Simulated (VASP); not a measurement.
A run of VASP 6.6.1 is set up as follows.

Contents of INCAR:

```
  PREC = Accurate
  ENCUT = 520
  EDIFF = 1E-6
  ISMEAR = 0
  SIGMA = 0.1
  LREAL = F
  LASPH = T
  NELM = 60
  ALGO = Normal
  ISIF = 2
  LWAVE = F
  LCHARG = F
  LDIPOL = T
  IDIPOL = 3
  DIPOL = 0.5 0.5 0.373
  GGA = PS
  NBANDS = 16
```

The input KPOINTS:

```
Automatic mesh
0
Gamma
  12 12 1
```

POSCAR

```
SiGe
1.0
    3.9046774807     -0.0000003072      0.0000000000
   -1.9523384743      3.3815500455      0.0000000000
    0.0000000000      0.0000000000     24.7554158800
Si Ge
1 1
Direct
    0.3333333333      0.6666666667      0.3618440114
    0.6666666667      0.3333333333      0.3845667146
```

Potentials or basis: VASP PAW PBE potentials, release 64 (Si, Ge_d).

The run is started by

```bash
$ cat potpaw_PBE.64/Si/POTCAR potpaw_PBE.64/Ge_d/POTCAR > POTCAR
$ mpirun -np 1 vasp_std > vasp.out
```

Problem. Predict the largest force.

Solution. 0.007 eV/Å.

Problem. Estimate the band gap on the k mesh.

Solution. 0.02 eV, direct.

Forces in eV/Å, atoms in the order of the input:
```
Si   0.000  0.000  0.007
Ge   0.000  0.000 -0.007
```

Caveat: the PAW data sets were made with another functional, which shifts forces and pressure a little.

Cost: the PBEsol single point behind this (2 atoms in its input) took 2.4 min of wall time on one MPI rank of AMD EPYC 9R45 (Zen 5). The host was shared, so the time is rough.
